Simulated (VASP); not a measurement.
# CoPtO2 in VASP: a series of runs, part 2 of 2

VASP 6.6.1. The steps go on from the part before.

### Step 5. Single point, PBE

Contents of INCAR:

```
SYSTEM = CoPtO2
ALGO = Normal
EDIFF = 1E-7
ENCUT = 520
GGA = PE
ISIF = 2
ISMEAR = 0
LASPH = .TRUE.
LCHARG = .FALSE.
LREAL = .FALSE.
LWAVE = .FALSE.
NBANDS = 58
NELM = 60
PREC = Accurate
SIGMA = 0.1
```

Contents of KPOINTS:

```
k-points
0
G
  12 12 2
  0 0 0
```

Contents of POSCAR:

```
CoPtO2
1.0
    2.8547899568      0.0000000000      0.0000000000
   -1.4273949784      2.4723206250      0.0000000000
    0.0000000000      0.0000000000     17.8832540069
Co Pt O
3 3 6
Direct
    0.6666666667      0.3333333333      0.8333333333
    0.3333333333      0.6666666667      0.1666666667
    0.0000000000      0.0000000000      0.5000000000
    0.0000000000      0.0000000000      0.0000000000
    0.6666666667      0.3333333333      0.3333333333
    0.3333333333      0.6666666667      0.6666666667
    0.0000000000      0.0000000000      0.8876528272
    0.3333333333      0.6666666667      0.7790138394
    0.6666666667      0.3333333333      0.2209861606
    0.0000000000      0.0000000000      0.1123471728
    0.3333333333      0.6666666667      0.5543194939
    0.6666666667      0.3333333333      0.4456805061
```

Run with:

```
cat potpaw_PBE.64/Co/POTCAR potpaw_PBE.64/Pt/POTCAR potpaw_PBE.64/O/POTCAR > POTCAR
mpirun -np 1 vasp_std > vasp.out
```

Wall time 7.3 min (1 thread of Intel Xeon Platinum 8488C (Sapphire Rapids), shared host); peak memory 0.41 GiB.

It converged, with:

```
Free energy            : -79.3084 eV
Pressure               : 0.4 GPa
Largest force          : 0.022 eV/Å
Band gap on the k mesh : zero (an odd number of electrons rules out a gap without spin polarisation)
```

Forces in eV/Å, atoms in the order of the input:
```
Co   0.000  0.000  0.000
Co   0.000  0.000  0.000
Co   0.000  0.000  0.000
Pt   0.000  0.000  0.000
Pt   0.000  0.000  0.000
Pt   0.000  0.000  0.000
O    0.000  0.000 -0.022
O    0.000  0.000  0.022
O    0.000  0.000 -0.022
O    0.000  0.000  0.022
O    0.000  0.000 -0.022
O    0.000  0.000  0.022
```

Stress tensor (GPa, compression positive):
```
-0.14  0.00  0.00
 0.00 -0.14  0.00
 0.00  0.00  1.60
```

Levels at points of the mesh, in eV from the Fermi level:
| k point | band 46 | band 47 | band 48 | band 49 | band 50 | band 51 |
| --- | --- | --- | --- | --- | --- | --- |
| (0.00, 0.00, 0.00) | -1.02 | -1.00 | -1.00 | 1.47 | 1.47 | 1.47 |
| (0.50, 0.00, 0.00) | 0.07 | 0.53 | 0.53 | 1.34 | 1.34 | 1.54 |
| (0.00, 0.00, 0.50) | -0.90 | -0.80 | -0.80 | 1.34 | 1.34 | 1.67 |
| (0.50, 0.00, 0.50) | 0.18 | 0.18 | 0.92 | 1.18 | 1.23 | 1.55 |

Caveat: spin-orbit coupling is left out, which moves the levels of the heavy elements; an odd number of electrons without spin polarisation forces a metal; a magnetic or distorted state may lie lower; the run has no spin polarisation; semilocal functionals often make such compounds metallic where correlation or magnetic order opens a gap, which also shifts bond lengths. With open d or f shells a metallic result of PBE can be an artefact of self-interaction; +U or a hybrid may open a gap.

### Step 6. Single point, PBE

This run uses another cell than the first one, of 10.52 Å³/atom.

Contents of INCAR:

```
PREC = Accurate
ENCUT = 520
EDIFF = 1E-6
ISMEAR = 0
SIGMA = 0.15
LREAL = False
LASPH = True
NELM = 80
ALGO = Normal
ISIF = 2
LWAVE = False
LCHARG = False
GGA = PE
NBANDS = 24
```

Contents of KPOINTS:

```
regular mesh
0
Gamma
  18 18 18
```

Contents of POSCAR:

```
CoPtO2
1.0
    1.4273949786      0.8241068751      5.9610846606
   -1.4273949786      0.8241068751      5.9610846606
    0.0000000000     -1.6482137503      5.9610846606
Co Pt O
1 1 2
Direct
    0.5000000000      0.5000000000      0.5000000000
    0.0000000000      0.0000000000      0.0000000000
    0.8876528272      0.8876528272      0.8876528272
    0.1123471728      0.1123471728      0.1123471728
```

Potentials or basis: VASP PAW PBE potentials, release 64 (Co, Pt, O).

Run with:

```
cat potpaw_PBE.64/Co/POTCAR potpaw_PBE.64/Pt/POTCAR potpaw_PBE.64/O/POTCAR > POTCAR
mpirun -np 1 vasp_std > vasp.out
```

Wall time 29 min (1 thread of Intel Xeon Platinum 8259CL at 2.50GHz (Skylake/Cascade Lake), shared host); peak memory 0.81 GiB.

Results (log left out):

```
Free energy            : -26.4579 eV
Pressure               : 0.2 GPa
Largest force          : 0.015 eV/Å
Band gap on the k mesh : zero (an odd number of electrons rules out a gap without spin polarisation)
```

Forces on the atoms (eV/Å):
```
Co   0.000  0.000  0.000
Pt   0.000  0.000  0.000
O    0.000  0.000  0.015
O    0.000  0.000 -0.015
```

Stress tensor (GPa, compression positive):
```
-0.02  0.00  0.00
 0.00 -0.02  0.00
 0.00  0.00  0.52
```

Levels at points of the mesh, in eV from the Fermi level:
| k point | band 12 | band 13 | band 14 | band 15 | band 16 | band 17 | band 18 | band 19 | band 20 | band 21 |
| --- | --- | --- | --- | --- | --- | --- | --- | --- | --- | --- |
| (0.00, 0.00, 0.00) | -1.86 | -1.86 | -1.55 | -1.55 | -1.44 | 1.83 | 1.83 | 2.73 | 5.57 | 8.87 |
| (0.50, 0.00, 0.00) | -1.36 | -1.21 | -0.98 | 0.04 | 0.98 | 1.29 | 1.29 | 2.57 | 6.95 | 9.95 |
| (0.50, 0.50, 0.00) | -1.75 | -1.21 | -1.02 | 0.04 | 0.14 | 1.71 | 2.15 | 2.58 | 7.59 | 9.04 |
| (0.50, 0.50, 0.50) | -1.78 | -1.78 | -0.84 | -0.70 | -0.70 | 1.41 | 1.41 | 3.97 | 4.52 | 8.70 |

Caveat: spin-orbit coupling is left out, which moves the levels of the heavy elements; an odd number of electrons without spin polarisation forces a metal; a magnetic or distorted state may lie lower; the run has no spin polarisation; semilocal functionals often make such compounds metallic where correlation or magnetic order opens a gap, which also shifts bond lengths.

### Step 7. Single point, PBE (shear of c along a, cell held: +4.0 %, then relaxed in part)

Contents of INCAR:

```
  PREC = Accurate
  ENCUT = 520
  EDIFF = 1E-6
  ISMEAR = 0
  SIGMA = 0.1
  LREAL = False
  LASPH = True
  NELM = 100
  ALGO = Fast
  ISIF = 2
  LWAVE = False
  LCHARG = False
  GGA = PE
  NBANDS = 58
```

Contents of KPOINTS:

```
regular mesh
0
Gamma
  12 12 2
```

Contents of POSCAR:

```
CoPtO2
1.0
    2.8547899568      0.0000000000      0.0000000000
   -1.4273949784      2.4723206250      0.0000000000
    0.7153301603      0.0000000000     17.8832540069
Co Pt O
3 3 6
Direct
    0.6666666667      0.3333333333      0.8333333333
    0.3333333333      0.6666666667      0.1666666667
    0.0000000000      0.0000000000      0.5000000000
    0.0000000000      0.0000000000      0.0000000000
    0.6666666667      0.3333333333      0.3333333333
    0.3333333333      0.6666666667      0.6666666667
   -0.0092853821     -0.0000432449      0.8876237915
    0.3426187154      0.6667099115      0.7790428752
    0.6573812846      0.3332900885      0.2209571248
    0.0092853821      0.0000432449      0.1123762085
    0.3240479513      0.6666234218      0.5542904581
    0.6759520487      0.3333765782      0.4457095419
```

Potentials or basis: VASP PAW PBE potentials, release 64 (Co, Pt, O).

Run with:

```
cat potpaw_PBE.64/Co/POTCAR potpaw_PBE.64/Pt/POTCAR potpaw_PBE.64/O/POTCAR > POTCAR
mpirun -np 1 vasp_std > vasp.out
```

OUTCAR:

```text
PREC = Accurate
   ENCUT = 520
   EDIFF = 1E-6
   ISMEAR = 0
   LREAL = False
   LASPH = True
   NELM = 100
   ISIF = 2
   GGA = PE

 ion  position               nearest neighbor table
   1  0.667  0.333  0.833-   8 1.90   7 1.90   8 1.91   7 1.91   8 1.92   7 1.92
   2  0.333  0.667  0.167-   9 1.90  10 1.90   9 1.91  10 1.91   9 1.92  10 1.92
   3  0.000  0.000  0.500-  12 1.90  11 1.90  12 1.91  11 1.91  11 1.92  12 1.92
   4  0.000  0.000  0.000-   7 2.01  10 2.01
   5  0.667  0.333  0.333-   9 2.01  12 2.01
   6  0.333  0.667  0.667-   8 2.01  11 2.01
   7  0.991  1.000  0.888-   1 1.90   1 1.91   1 1.92   4 2.01
   8  0.343  0.667  0.779-   1 1.90   1 1.91   1 1.92   6 2.01
   9  0.657  0.333  0.221-   2 1.90   2 1.91   2 1.92   5 2.01
  10  0.009  0.000  0.112-   2 1.90   2 1.91   2 1.92   4 2.01
  11  0.324  0.667  0.554-   3 1.90   3 1.91   3 1.92   6 2.01
  12  0.676  0.333  0.446-   3 1.90   3 1.91   3 1.92   5 2.01

  LATTYP: Found a base centered monoclinic cell.
 ALAT       =     2.8547899568
 B/A-ratio  =     1.7320508075
[... 233 lines left out ...]
      6     -11.1706      2.00000
[... 1453 lines left out ...]
     57      11.8051      0.00000
     58      15.5491      0.00000

 [... further k-points ...]

------------------------ aborting loop because EDIFF is reached ----------------------------------------

  FORCE on cell =-STRESS in cart. coord.  units (eV):
  Direction    XX          YY          ZZ          XY          YZ          ZX
  --------------------------------------------------------------------------------------
  -------------------------------------------------------------------------------------
  Total       -0.0796695     -0.0603331      1.0139912      0.2149483     -0.0175690     -2.4431421
  in kB       -1.0112930     -0.7658452     12.8712069      2.7284690     -0.2230137    -31.0122888
  external PRESSURE =       3.6980229 kB  Pullay stress =       0.0000000 kB

 VOLUME and BASIS-vectors are now :
 -----------------------------------------------------------------------------
  energy-cutoff  :      520.00
  volume of cell :      126.22
      direct lattice vectors                 reciprocal lattice vectors
     2.854789957  0.000000000  0.000000000     0.350288468  0.202239141 -0.014011539
    -1.427394978  2.472320625  0.000000000     0.000000000  0.404478282  0.000000000
     0.715330160  0.000000000 17.883254007     0.000000000  0.000000000  0.055918235

 POSITION                                       TOTAL-FORCE (eV/Angst)
 -----------------------------------------------------------------------------------
      2.02350      0.82411     14.90271         0.000000      0.000000      0.000000
      0.11922      1.64821      2.98054         0.000000      0.000000      0.000000
      0.35767      0.00000      8.94163         0.000000      0.000000      0.000000
      0.00000      0.00000      0.00000         0.000000      0.000000      0.000000
      1.66584      0.82411      5.96108         0.000000      0.000000     -0.000000
      0.47689      1.64821     11.92217         0.000000      0.000000      0.000000
      2.03589      2.47221     15.87360        -0.001605     -0.001268      0.016453
      0.58372      1.64832     13.93182         0.001605      0.001268     -0.016453
      1.55901      0.82400      3.95143        -0.001605     -0.001268      0.016453
      0.10683      0.00011      2.00965         0.001605      0.001268     -0.016453
      0.37005      1.64811      9.91252        -0.001605     -0.001268      0.016453
      1.77267      0.82421      7.97074         0.001605      0.001268     -0.016453
 -----------------------------------------------------------------------------------
    total drift:                               -0.000000      0.000000      0.000000

  FREE ENERGIE OF THE ION-ELECTRON SYSTEM (eV)
  ---------------------------------------------------
  free  energy   TOTEN  =       -79.2598888515 eV

  energy  without entropy=      -79.2372402091  energy(sigma->0) =      -79.24856453
```

OSZICAR:

```text
N       E                     dE             d eps       ncg     rms          rms(c)
DAV:   1     0.106598763915E+04    0.10660E+04   -0.43670E+04 17168   0.181E+03
DAV:   2     0.612663326044E+02   -0.10047E+04   -0.93159E+03 18476   0.481E+02
DAV:   3    -0.858945364393E+02   -0.14716E+03   -0.13567E+03 19190   0.198E+02
DAV:   4    -0.940316144071E+02   -0.81371E+01   -0.79538E+01 19502   0.480E+01
DAV:   5    -0.943127304218E+02   -0.28112E+00   -0.28055E+00 22516   0.837E+00    0.452E+01
RMM:   6    -0.100242562431E+03   -0.59298E+01   -0.12887E+02 18299   0.734E+01    0.716E+01
RMM:   7    -0.810140263494E+02    0.19229E+02   -0.28774E+01 18679   0.320E+01    0.190E+01
RMM:   8    -0.796527363829E+02    0.13613E+01   -0.30919E+00 17428   0.900E+00    0.113E+01
RMM:   9    -0.799804287030E+02   -0.32769E+00   -0.19044E+00 18104   0.701E+00    0.104E+01
RMM:  10    -0.792647389441E+02    0.71569E+00   -0.72686E-01 17766   0.596E+00    0.111E+00
RMM:  11    -0.792635627617E+02    0.11762E-02   -0.12144E-01 20805   0.139E+00    0.712E-01
RMM:  12    -0.792596487259E+02    0.39140E-02   -0.30725E-02 20699   0.667E-01    0.311E-01
RMM:  13    -0.792596869150E+02   -0.38189E-04   -0.48796E-03 20947   0.387E-01    0.192E-01
RMM:  14    -0.792598836172E+02   -0.19670E-03   -0.18110E-03 23639   0.149E-01    0.115E-01
RMM:  15    -0.792598905499E+02   -0.69327E-05   -0.27851E-04 22048   0.695E-02    0.677E-02
RMM:  16    -0.792598875797E+02    0.29702E-05   -0.91148E-05 22159   0.477E-02    0.399E-02
RMM:  17    -0.792598878717E+02   -0.29204E-06   -0.27552E-05 21976   0.176E-02    0.256E-02
RMM:  18    -0.792598888515E+02   -0.97980E-06   -0.35789E-06 12814   0.786E-03
   1 F= -.79259889E+02 E0= -.79248565E+02  d E =-.226486E-01
```

It took 35 min on 1 thread of Oxide Virtual Turin-like, shared host; peak memory 0.85 GiB.

What came out:

| Item | Value |
| --- | --- |
| Free energy | -79.2599 eV |
| Pressure | 0.4 GPa |
| Largest force | 0.017 eV/Å |
| Band gap on the k mesh | zero (an odd number of electrons rules out a gap without spin polarisation) |

Forces in eV/Å, atoms in the order of the input:
```
Co   0.000  0.000  0.000
Co   0.000  0.000  0.000
Co   0.000  0.000  0.000
Pt   0.000  0.000  0.000
Pt   0.000  0.000  0.000
Pt   0.000  0.000  0.000
O   -0.002 -0.001  0.016
O    0.002  0.001 -0.016
O   -0.002 -0.001  0.016
O    0.002  0.001 -0.016
O   -0.002 -0.001  0.016
O    0.002  0.001 -0.016
```

Caveat: the cell differs from its parent crystal (shear of c along a, cell held: +4.0 %, then relaxed in part); spin-orbit coupling is left out, which moves the levels of the heavy elements; an odd number of electrons without spin polarisation forces a metal; a magnetic or distorted state may lie lower; the run has no spin polarisation; semilocal functionals often make such compounds metallic where correlation or magnetic order opens a gap, which also shifts bond lengths. Spin polarisation is off, so any magnetic state and its effect on volume and gap are missing.

### Step 8. Summary

```csv
cell,k mesh,smearing,gap on the mesh (eV),pressure (GPa),largest force (eV/Å)
"a = 6.074 Å, angles 26.1°, 4 atoms, atomic positions A",18 × 18 × 18,gaussian 0.1 eV,none,27.1,0.01
"a = 6.112 Å, angles 26.3°, 4 atoms, atomic positions A",18 × 18 × 18,gaussian 0.1 eV,none,16.5,0.01
"a = 6.149 Å, angles 26.5°, 4 atoms, atomic positions A",18 × 18 × 18,gaussian 0.1 eV,none,7.6,0.02
"a = 2.855, b = 2.855, c = 17.883 Å, angles 90.0, 90.0, 120.0°, 12 atoms, atomic positions B",12 × 12 × 2,gaussian 0.1 eV,none,0.4,0.02
"a = 6.185 Å, angles 26.7°, 4 atoms, atomic positions C",18 × 18 × 18,gaussian 0.15 eV,none,0.2,0.01
"a = 2.855, b = 2.855, c = 17.898 Å, angles 91.1, 87.7, 120.0°, 12 atoms, atomic positions D",12 × 12 × 2,gaussian 0.1 eV,none,0.4,0.02
```

Alike in all rows: task single point; level PBE; potentials or basis VASP PAW PBE potentials, release 64 (Co, Pt, O); no spin polarisation; cutoff (eV) 520.

Caveats: spin-orbit coupling is left out, which moves the levels of the heavy elements; an odd number of electrons without spin polarisation forces a metal; a magnetic or distorted state may lie lower; the run has no spin polarisation; semilocal functionals often make such compounds metallic where correlation or magnetic order opens a gap, which also shifts bond lengths; the cell stands under pressure (at least some runs).

Total energies depend on the potentials used, so only differences within one code and one set of settings carry meaning.
